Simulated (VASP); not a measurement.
Crystal: DyAgH2.

```
Dy Ag H
1.0
     4.05459    0.00000    0.00000
    -2.02730    3.51138    0.00000
     0.00000    0.00000   10.01183
Dy Ag H
2 2 4
Direct
  0.33333 0.66667 0.25000
  0.66667 0.33333 0.75000
  0.00000 0.00000 0.00000
  0.00000 0.00000 0.50000
  0.33333 0.66667 0.96051
  0.66667 0.33333 0.46051
  0.33333 0.66667 0.53949
  0.66667 0.33333 0.03949
```

The cell was generated, and may not be a known phase.

* Program: VASP 6.6.1
* Task: relaxation of cell and atoms
* Functional: PBE
* Potentials or basis: VASP PAW PBE potentials, release 64 (Dy_3, Ag, H), 4f in core
* Cutoff: 500 eV
* k mesh: 5 × 5 × 2
* Occupations: gaussian, width 0.2 eV
* Spin: no spin polarisation

At the start: pressure -12.0 GPa; volume 17.82 Å³/atom.

**Question.** How do energy, volume and symmetry change on relaxing?

**Answer.** Over 10 steps the energy falls by 526.1 meV/atom and the volume is 13.06 Å³/atom (-26.7 %); space group P6_3/mmc (No. 194, to 0.1 Å) before and after.

Step by step:
```csv
step,energy change (eV),largest force (eV/Å),pressure (GPa),volume (Å³)
1,0.0000,0.6131,-11.97,142.54
2,-1.8474,0.8406,-5.76,116.74
3,-2.2214,0.9790,1.11,105.24
4,-2.2328,1.0110,3.03,102.91
5,-2.7775,0.9348,3.95,101.51
6,-3.7900,0.6030,9.68,95.53
7,-4.1826,0.1999,-0.79,105.77
8,-4.1829,0.1902,-0.99,106.03
9,-4.1974,0.1424,-0.78,105.65
10,-4.2090,0.0066,-0.05,104.46
```

Final structure:
```
Dy Ag H
1.0
     4.21924    0.00000    0.00000
    -2.10962    3.65397    0.00000
     0.00000    0.00000    6.77554
Dy Ag H
2 2 4
Direct
  0.33333 0.66667 0.25000
  0.66667 0.33333 0.75000
  0.00000 0.00000 0.00000
  0.00000 0.00000 0.50000
  0.33333 0.66667 0.90634
  0.66667 0.33333 0.40634
  0.33333 0.66667 0.59366
  0.66667 0.33333 0.09366
```

Caveat: the volume moved by over 15 % at a fixed basis, so the end points are rough.

The PBE cell relaxation behind this (8 atoms in its input) took 5 min (wall time) on one MPI rank of Intel Xeon Platinum 8559C (Emerald Rapids). Command: `mpirun -np 1 vasp_std > vasp.out`. The host was shared with other jobs, which can slow a run.
